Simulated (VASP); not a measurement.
# Sb (I4/mmm) in VASP: notebook

Sb is run at these levels: PBEsol; tasks: electric field gradients.

All numbers are computed with VASP 6.6.1; they aren't measurements. Logs are shortened: lines on timing, memory, paths and dates and some standing lists are left out, and cuts for length are marked.

## Step 1: The cell of the first run

The structure is tetragonal, space group I4/mmm (No. 139). The conventional cell has a = 2.950 Å, b = 2.950 Å, c = 4.960 Å, α = 90.00°, β = 90.00°, γ = 90.00°. Sb (site symmetry 4/mmm) has 12 Sb at 2.95 to 3.24 Å within 3.9 Å.

## Step 2: Electric field gradients, PBEsol (equal xx and yy strain of -2 %)

Input file INCAR:

```
SYSTEM = Sb
  PREC = Accurate
  ENCUT = 520
  EDIFF = 1E-8
  ISMEAR = -1
  SIGMA = 0.03
  LREAL = .False.
  LASPH = .True.
  NELM = 100
  ALGO = Normal
  ISIF = 2
  LWAVE = .False.
  LCHARG = .False.
  GGA = PS
  LEFG = .True.
  ISYM = 0
  NBANDS = 8
```

Input file KPOINTS:

```
Automatic mesh
0
Gamma
  13 13 15
  0 0 0
```

Input file POSCAR:

```
Sb
1.0
   -1.4749000000      1.4749000000      2.4800000000
    1.4749000000     -1.4749000000      2.4800000000
    1.4749000000      1.4749000000     -2.4800000000
Sb
1
Direct
    0.0000000000      0.0000000000      0.0000000000
```

Potentials or basis: VASP PAW PBE potentials, release 64 (Sb).

Command:

```
$ cat potpaw_PBE.64/Sb/POTCAR > POTCAR
$ mpirun -np 1 vasp_std > vasp.out
```

OUTCAR:

```text
SYSTEM = Sb
   PREC = Accurate
   ENCUT = 520
   EDIFF = 1E-8
   ISMEAR = -1
   LREAL = .False.
   LASPH = .True.
   NELM = 100
   ISIF = 2
   GGA = PS
   ISYM = 0

 ion  position               nearest neighbor table
   1  0.000  0.000  0.000-

IMPORTANT INFORMATION: All symmetrisations will be switched off!
NOSYMM: (Re-)initialisation of all symmetry stuff for point group C_1.

----------------------------------------------------------------------------------------

                                     Primitive cell

  volume of cell :      21.5793

  direct lattice vectors                    reciprocal lattice vectors
    -1.474900000  1.474900000  2.480000000     0.000000000  0.339006034  0.201612903
     1.474900000 -1.474900000  2.480000000     0.339006034  0.000000000  0.201612903
     1.474900000  1.474900000 -2.480000000     0.339006034  0.339006034  0.000000000

  length of vectors
     3.240533910  3.240533910  3.240533910     0.394427248  0.394427248  0.479426931

  position of ions in fractional coordinates (direct lattice)
     0.000000000  0.000000000  0.000000000

  ion indices of the primitive-cell ions
   primitive index   ion index
                 1           1

----------------------------------------------------------------------------------------

 KPOINTS: Automatic mesh

Automatic generation of k-mesh.
 Grid dimensions read from file:
 generate k-points for:   13   13   15

 Generating k-lattice:

  Cartesian coordinates                     Fractional coordinates (reciprocal lattice)
     0.000000000  0.026077387  0.015508685     0.076923077  0.000000000 -0.000000000
     0.026077387  0.000000000  0.015508685     0.000000000  0.076923077 -0.000000000
     0.022600402  0.022600402  0.000000000     0.000000000  0.000000000  0.066666667

  Length of vectors
     0.030340558  0.030340558  0.031961795

  Shift w.r.t. Gamma in fractional coordinates (k-lattice)
     0.000000000  0.000000000  0.000000000

 -----------------------------------------------------------------------------
|                                                                             |
[... 107 lines left out ...]
 number of electron       5.0000000 magnetization

 Free energy of the ion-electron system (eV)
  ---------------------------------------------------
  ext. energy  EPLUGINS =         0.00000000
  ---------------------------------------------------
  free energy    TOTEN  =        -4.04423339 eV

  energy without entropy =       -4.04225737  energy(sigma->0) =       -4.04324538

 E-fermi :  11.6088     XC(G=0): -11.3109

 val. band max:       11.6060762183   @ k =   0.0000   0.0000   0.3333
 cond. band min:      11.6110236627   @ k =   0.3846  -0.4615   0.2667
 fundamental gap:      0.0049474444
 Fermi energy:        11.6087693611

 k-point     1 :       0.0000    0.0000    0.0000
  band No.  band energies     occupation
      1      -3.3527      2.00000
      2      18.2908      0.00000
      3      18.6921      0.00000
      4      18.6960      0.00000
      5      21.8748      0.00000
      6      22.0917      0.00000
      7      23.0213      0.00000
      8      23.0238      0.00000
[... 243 lines left out ...]
 k-point    24 :       0.2308    0.1538    0.0000
  band No.  band energies     occupation
      1      -1.0261      2.00000
      2      10.6381      2.00000
      3      13.1118      0.00000
      4      15.3787      0.00000
      5      20.7953      0.00000
      6      21.8754      0.00000
      7      23.4404      0.00000
      8      24.6513      0.00000

 [... further k-points ...]

------------------------ aborting loop because EDIFF is reached ----------------------------------------

  FORCE on cell =-STRESS in cart. coord.  units (eV):
  Direction    XX          YY          ZZ          XY          YZ          ZX
  --------------------------------------------------------------------------------------
  -------------------------------------------------------------------------------------
  Total        3.1207128      3.1207128      2.4301134      0.0238994     -0.0732641     -0.0732641
  in kB      231.7008160    231.7008165    180.4264924      1.7744407     -5.4395744     -5.4395746
  external PRESSURE =     214.6093750 kB  Pullay stress =       0.0000000 kB

 VOLUME and BASIS-vectors are now :
 -----------------------------------------------------------------------------
  energy-cutoff  :      520.00
  volume of cell :       21.58
      direct lattice vectors                 reciprocal lattice vectors
    -1.474900000  1.474900000  2.480000000     0.000000000  0.339006034  0.201612903
     1.474900000 -1.474900000  2.480000000     0.339006034  0.000000000  0.201612903
     1.474900000  1.474900000 -2.480000000     0.339006034  0.339006034  0.000000000

 POSITION                                       TOTAL-FORCE (eV/Angst)
 -----------------------------------------------------------------------------------
      0.00000      0.00000      0.00000        -0.000000     -0.000000     -0.000000
 -----------------------------------------------------------------------------------
    total drift:                               -0.000000     -0.000000     -0.000000

  FREE ENERGIE OF THE ION-ELECTRON SYSTEM (eV)
  ---------------------------------------------------
  free  energy   TOTEN  =        -4.0442333894 eV

  energy  without entropy=       -4.0422573732  energy(sigma->0) =       -4.04324538

 Electric field gradients (V/A^2)
---------------------------------------------------------------------
 ion       V_xx      V_yy      V_zz      V_xy      V_xz      V_yz
---------------------------------------------------------------------
   1     -22.801   -22.801    45.603     5.343     3.419     3.419
---------------------------------------------------------------------

 Electric field gradients after diagonalization (V/A^2)
 (convention: |V_zz| > |V_xx| > |V_yy|)
----------------------------------------------------------------------
 ion       V_xx      V_yy      V_zz     asymmetry (V_yy - V_xx)/ V_zz
----------------------------------------------------------------------
   1     -28.144   -17.827    45.971       0.224
----------------------------------------------------------------------

           NMR quadrupolar parameters

 Cq : quadrupolar parameter    Cq=e*Q*V_zz/h
 eta: asymmetry parameters     (V_yy - V_xx)/ V_zz
 Q  : nuclear electric quadrupole moment in mb (millibarn)
----------------------------------------------------------------------
 ion       Cq(MHz)       eta       Q (mb)
----------------------------------------------------------------------
   1       0.111       0.224       1.000
----------------------------------------------------------------------
```

stdout:

```text
POSCAR found type information on POSCAR Sb
 POSCAR found :  1 types and       1 ions
 scaLAPACK will be used
 -----------------------------------------------------------------------------
|                                                                             |
|                                                                             |
|     You enforced a specific xc type in the INCAR file but a different       |
[... 26 lines left out ...]
 FFT: planning ... GRID_SOFT
 FFT: planning ... GRID
 WAVECAR not read
 entering main loop
ion   1

     0.0000576    -4.8904270    -3.1393883   -36.6659094    -3.1393883    -0.0000003
     0.0000793    -4.8898885    -3.1390872   -36.6622210    -3.1390872    -0.0000003
     0.0001092    -4.8890345    -3.1386120   -36.6563692    -3.1386120    -0.0000003
     0.0001504    -4.8876858    -3.1378653   -36.6471242    -3.1378653    -0.0000003
```

Run time: 1.8 min. Hardware: 1 thread of Intel Xeon 8481C, shared host; peak memory 0.32 GiB.

Results:

| Quantity | Value |
| --- | --- |
| Free energy | -4.0442 eV |
| Pressure | 21.5 GPa |
| Band gap on the k mesh | zero (an odd number of electrons rules out a gap without spin polarisation) |
| Largest electric field gradient by atom | Sb +46.0 V/Å² |

Stress tensor (GPa, compression positive):
```
23.17  0.18 -0.54
 0.18 23.17 -0.54
-0.54 -0.54 18.04
```

Levels at points of the mesh, in eV from the Fermi level:
```
           k point  band 1  band 2  band 3  band 4  band 5  band 6  band 7  band 8
(0.00, 0.00, 0.00)  -14.96    6.68    7.08    7.09   10.27   10.48   11.41   11.42
```

Electric field gradients, principal values (V/Å²):
| atom | least | middle | greatest (by size) |
| --- | --- | --- | --- |
| 1 Sb | -17.827 | -28.144 | 45.971 |

Caveat: the cell differs from its parent crystal (equal xx and yy strain of -2 %); the stress differs along the axes, from 18 to 23 GPa; without QUAD_EFG the Cq values of the log hold for a quadrupole moment of 1 mb, not for the nuclei; the PAW data sets were made with another functional, which shifts forces and pressure a little; spin-orbit coupling is left out, which moves the levels of the heavy elements; an odd number of electrons without spin polarisation forces a metal; a magnetic or distorted state may lie lower.

## Step 3: Electric field gradients, PBEsol (equal xx and yy strain of -2 %)

Input file INCAR:

```
PREC = Accurate
ENCUT = 520
EDIFF = 1E-8
ISMEAR = -1
SIGMA = 0.03
LREAL = False
LASPH = True
NELM = 100
ALGO = Normal
ISIF = 2
LWAVE = False
LCHARG = False
GGA = PS
LEFG = True
ISYM = 0
NBANDS = 8
```

Input file KPOINTS:

```
Automatic mesh
0
Gamma
  13 13 15
```

POSCAR is that of step 2.

Potentials or basis: VASP PAW PBE potentials, release 64 (Sb).

Command:

```
$ cat potpaw_PBE.64/Sb/POTCAR > POTCAR
$ mpirun -np 1 vasp_std > vasp.out
```

OUTCAR:

```text
PREC = Accurate
   ENCUT = 520
   EDIFF = 1E-8
   ISMEAR = -1
   LREAL = False
   LASPH = True
   NELM = 100
   ISIF = 2
   GGA = PS
   ISYM = 0

 ion  position               nearest neighbor table
   1  0.000  0.000  0.000-

IMPORTANT INFORMATION: All symmetrisations will be switched off!
NOSYMM: (Re-)initialisation of all symmetry stuff for point group C_1.

----------------------------------------------------------------------------------------

                                     Primitive cell

  volume of cell :      21.5793

  direct lattice vectors                    reciprocal lattice vectors
    -1.474900000  1.474900000  2.480000000     0.000000000  0.339006034  0.201612903
     1.474900000 -1.474900000  2.480000000     0.339006034  0.000000000  0.201612903
     1.474900000  1.474900000 -2.480000000     0.339006034  0.339006034  0.000000000

  length of vectors
[... 431 lines left out ...]

 VOLUME and BASIS-vectors are now :
 -----------------------------------------------------------------------------
  energy-cutoff  :      520.00
  volume of cell :       21.58
      direct lattice vectors                 reciprocal lattice vectors
    -1.474900000  1.474900000  2.480000000     0.000000000  0.339006034  0.201612903
     1.474900000 -1.474900000  2.480000000     0.339006034  0.000000000  0.201612903
     1.474900000  1.474900000 -2.480000000     0.339006034  0.339006034  0.000000000

 POSITION                                       TOTAL-FORCE (eV/Angst)
 -----------------------------------------------------------------------------------
      0.00000      0.00000      0.00000        -0.000000     -0.000000     -0.000000
 -----------------------------------------------------------------------------------
    total drift:                               -0.000000     -0.000000     -0.000000

  FREE ENERGIE OF THE ION-ELECTRON SYSTEM (eV)
  ---------------------------------------------------
  free  energy   TOTEN  =        -4.0442333894 eV

  energy  without entropy=       -4.0422573732  energy(sigma->0) =       -4.04324538

 Electric field gradients (V/A^2)
---------------------------------------------------------------------
 ion       V_xx      V_yy      V_zz      V_xy      V_xz      V_yz
---------------------------------------------------------------------
   1     -22.801   -22.801    45.603     5.343     3.419     3.419
---------------------------------------------------------------------

 Electric field gradients after diagonalization (V/A^2)
 (convention: |V_zz| > |V_xx| > |V_yy|)
----------------------------------------------------------------------
 ion       V_xx      V_yy      V_zz     asymmetry (V_yy - V_xx)/ V_zz
----------------------------------------------------------------------
   1     -28.144   -17.827    45.971       0.224
----------------------------------------------------------------------

           NMR quadrupolar parameters

 Cq : quadrupolar parameter    Cq=e*Q*V_zz/h
 eta: asymmetry parameters     (V_yy - V_xx)/ V_zz
 Q  : nuclear electric quadrupole moment in mb (millibarn)
----------------------------------------------------------------------
 ion       Cq(MHz)       eta       Q (mb)
----------------------------------------------------------------------
   1       0.111       0.224       1.000
----------------------------------------------------------------------
```

Wall time 1.9 min (1 thread of Intel Xeon 8481C, shared host); peak memory 0.32 GiB.

Results:

```yaml
Free_energy: -4.0442 eV
Pressure: 21.5 GPa
Band_gap_on_the_k_mesh: zero (an odd number of electrons rules out a gap without spin polarisation)
Largest_electric_field_gradient_by_atom: Sb +46.0 V/Å²
```

Stress tensor (GPa, compression positive):
```
23.17  0.18 -0.54
 0.18 23.17 -0.54
-0.54 -0.54 18.04
```

Electric field gradients, principal values (V/Å²):
| atom | least | middle | greatest (by size) |
| --- | --- | --- | --- |
| 1 Sb | -17.827 | -28.144 | 45.971 |

Caveat: the cell differs from its parent crystal (equal xx and yy strain of -2 %); the stress differs along the axes, from 18 to 23 GPa; without QUAD_EFG the Cq values of the log hold for a quadrupole moment of 1 mb, not for the nuclei; the PAW data sets were made with another functional, which shifts forces and pressure a little; spin-orbit coupling is left out, which moves the levels of the heavy elements; an odd number of electrons without spin polarisation forces a metal; a magnetic or distorted state may lie lower.

(Continued in part 2 of 2.)
